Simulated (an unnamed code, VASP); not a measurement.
**One calculation of MgB2Te4, two programs**

The input INCAR:

```
PREC = Accurate
ENCUT = 520
EDIFF = 1E-6
ISMEAR = 0
SIGMA = 0.1
LREAL = False
LASPH = True
NELM = 80
ALGO = Fast
ISIF = 2
LWAVE = False
LCHARG = False
GGA = PE
NBANDS = 25
```

The input KPOINTS:

```
Automatic mesh
0
Gamma
  4 4 4
```

The input POSCAR:

```
MgB2Te4
1.0
   -3.1295649700      4.0974540000      4.1189507600
    3.1295649700     -4.0974540000      4.1189507600
    3.1295649700      4.0974540000     -4.1189507600
Mg B Te
1 2 4
Direct
    0.5000000000      0.0000000000      0.5000000000
    0.1405663000      0.5000000000      0.6405663000
    0.8594337000      0.5000000000      0.3594337000
    0.3341110300      0.5000000000      0.8341110300
    0.6658889700      0.5000000000      0.1658889700
    0.8267397200      0.3267397200      0.5000000000
    0.1732602800      0.6732602800      0.5000000000
```

Input for the unnamed code:

```yaml
crystal:
  lattice:
    - [-3.12956497, 4.097454, 4.11895076]
    - [3.12956497, -4.097454, 4.11895076]
    - [3.12956497, 4.097454, -4.11895076]
  atoms:
    - { symbol: Mg, position: [0.5, 0.0, 0.5] }
    - { symbol: B, position: [0.1405663, 0.5, 0.6405663] }
    - { symbol: B, position: [0.8594337, 0.5, 0.3594337] }
    - { symbol: Te, position: [0.33411103, 0.5, 0.83411103] }
    - { symbol: Te, position: [0.66588897, 0.5, 0.16588897] }
    - { symbol: Te, position: [0.82673972, 0.32673972, 0.5] }
    - { symbol: Te, position: [0.17326028, 0.67326028, 0.5] }
basis:
  ecutwfc: 420
kpoints:
  mp_grid: { grid: [4, 4, 4] }
hamiltonian:
  xc: pbe
scf:
  occupations: { method: gaussian, width: 0.1 }
  lower_state_search: "off"
output:
  forces: true
  stress: true
  eigenvalues: true
```

Alike in both runs: task single point; functional PBE; k mesh 4 × 4 × 4; occupations gaussian, width 0.1 eV; no spin polarisation.

```csv
,VASP,unnamed code
version,VASP 6.6.1,unnamed code
potentials or method,"VASP PAW PBE potentials, release 64 (Mg, B, Te)","scalar-relativistic, plane waves, PAW"
plane-wave cutoff (eV),520,420
valence electrons in the cell,32,80
```

```csv
,VASP,unnamed code,unnamed code less VASP
gap on the k mesh at the Fermi level (eV),none,none,-
rms of the force components (eV/Å),9.514,9.316,-0.1978
```

Atom by atom the forces differ by 0.201 eV/Å (rms over components). A gap of «none» marks a metal or a gap that the smearing closes. VASP's potentials hold 32 valence electrons a cell and the unnamed code's 80, so a difference there can come from the potentials and not from the codes.

Neither program's run includes spin-orbit coupling.

Time and hardware:

- unnamed code: 8.5 s of wall time on 1 thread of an Intel Xeon at 2.8 GHz (Skylake/Cascade Lake), started by `dft run input.yaml --threads 1 --pin off --max-ram 2560MiB --backend cpu --events-out ev --progress --plain --runs-dir out`.

Each run was timed once on a host shared with other jobs, which can slow it. A run may also have computed things that aren't shown. The unnamed code was a development build. These times show the scale of the cost.
